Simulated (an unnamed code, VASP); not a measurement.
# TaTe2MoSe2: VASP beside the unnamed code

The input INCAR:

```
PREC = Accurate
ENCUT = 400
EDIFF = 1E-6
ISMEAR = 0
SIGMA = 0.04
LREAL = False
LASPH = True
NELM = 120
ALGO = Normal
ISIF = 2
LWAVE = False
LCHARG = False
LDIPOL = True
IDIPOL = 3
DIPOL = 0.5 0.5 0.503
GGA = PS
NBANDS = 34
GGA_COMPAT = False
NELMDL = -8
```

The input KPOINTS:

```
regular mesh
0
Gamma
  12 12 1
```

File POSCAR:

```
TaTe2MoSe2
1.0
    3.4345209457      0.0000000000      0.0000000000
   -1.7172604729      2.9743823888      0.0000000000
    0.0000000000      0.0000000000     25.1600000000
Te Mo Se Ta
2 1 2 1
Direct
    0.6666666667      0.3333333333      0.3009446372
    0.6666666667      0.3333333333      0.4459293741
    0.3333333333      0.6666666667      0.3733135803
    0.3333333333      0.6666666667      0.5662111287
    0.3333333333      0.6666666667      0.6982230034
    0.6666666667      0.3333333333      0.6320714399
```

Input for the unnamed code:

```yaml
crystal:
  lattice:
    - [3.4345209457, 0.0, 0.0]
    - [-1.7172604729, 2.9743823888, 0.0]
    - [0.0, 0.0, 25.16]
  atoms:
    - { symbol: Te, position: [0.6666666667, 0.3333333333, 0.3009446372] }
    - { symbol: Mo, position: [0.3333333333, 0.6666666667, 0.3733135803] }
    - { symbol: Te, position: [0.6666666667, 0.3333333333, 0.4459293741] }
    - { symbol: Se, position: [0.3333333333, 0.6666666667, 0.5662111287] }
    - { symbol: Ta, position: [0.6666666667, 0.3333333333, 0.6320714399] }
    - { symbol: Se, position: [0.3333333333, 0.6666666667, 0.6982230034] }
basis:
  ecutwfc: 420
kpoints:
  mp_grid: { grid: [12, 12, 1] }
hamiltonian:
  xc: pbesol
  pseudopotentials: { kind: paw, paw: { folder: soft_1 } }
scf:
  occupations: { method: gaussian, width: 0.04 }
  n_extra_bands: 8
  max_iter: 160
output:
  forces: true
  eigenvalues: true
efield:
  axis: 3
  dipole_correction: true
```

Alike in both runs: task single point; functional PBEsol; k mesh 12 × 12 × 1; occupations gaussian, width 0.04 eV; no spin polarisation.

```csv
,VASP,unnamed code
version,VASP 6.6.1,unnamed code
potentials or method,"VASP PAW PBE potentials, release 64 (Te, Mo_sv, Se, Ta_pv), cutoff 400 eV","scalar-relativistic, plane waves, PAW"
valence electrons in the cell,49,91
```

```csv
,VASP,unnamed code,unnamed code less VASP
gap on the k mesh at the Fermi level (eV),none,none,-
rms of the force components (eV/Å),0.037,0.026,-0.0118
```

VASP's potentials were made for PBE, not for PBEsol, and the unnamed code warns of the same on its side. A gap of «none» marks a metal or a gap that the smearing closes. With one functional, cell and mesh, what is left measures potentials, basis and numerics. VASP's potentials hold 49 valence electrons a cell and the unnamed code's 91, so a difference there can come from the potentials and not from the codes.

Neither program's run includes spin-orbit coupling.

How long it took:

|  | VASP | unnamed code |
| --- | --- | --- |
| wall time | not given | 14 s |
| run on | 1 core | 2 threads |
| processor | Intel Xeon 8259CL | Arm Neoverse V2 |
| launch command | `mpirun -np 1 vasp_std > vasp.out` | `dft run input.yaml --threads 2 --pin off --max-ram 5120MiB --backend cpu --events-out ev --progress --plain --runs-dir out` |

Each time is that of a single run on a host shared with other jobs, which can slow it. A run may also have computed things that aren't shown. The unnamed code was a development build.
